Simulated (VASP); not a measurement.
**N: single point with PBE**

N, a slab with vacuum:

```xyz
1
Lattice="3.4928 0.0000 0.0000 0.0000 3.4928 0.0000 0.0000 0.0000 29.5894" Properties=species:S:1:pos:R:3 pbc="T T T"
N     0.0000    0.0000   20.0073
```

```yaml
Program: VASP 6.6.1
Task: single point
Functional: PBE
Potentials_or_basis: VASP PAW PBE potentials, release 64 (N)
Cutoff: 520 eV
k_mesh: 7 × 7 × 1
Occupations: gaussian, width 0.1 eV
Spin: collinear spin, ferromagnetic start
Starting_moments: "[3.0] μB"
Dipole_correction: yes
Further_INCAR_settings: ALGO = Normal; EDIFF = 1e-06; NBANDS = 12; NELMDL = -8
```

| Item | Value |
| --- | --- |
| Band gap on the k mesh | 2.94 eV |
| Net moment | 3.00 μB per cell |
| Site moments | N +1.95 μB |
| Valence electrons inside the program's atomic spheres | N 3.27 |

Levels at points of the mesh, in eV from the valence-band top:
Spin up:
| k point | band 1 | band 2 | band 3 | band 4 | band 5 | band 6 | band 7 | band 8 | band 9 |
| --- | --- | --- | --- | --- | --- | --- | --- | --- | --- |
| (0.00, 0.00, 0.00) | -12.18 | -0.61 | -0.08 | -0.08 | 6.88 | 7.59 | 7.85 | 8.14 | 8.35 |
Spin down:
```tsv
k point	band 1	band 2	band 3	band 4	band 5
(0.00, 0.00, 0.00)	-7.67	3.37	4.37	4.37	7.70
```

Run time: 3.1 min on 1 thread of Intel Xeon 8481C, with other jobs on the host, peak memory 0.56 GiB.
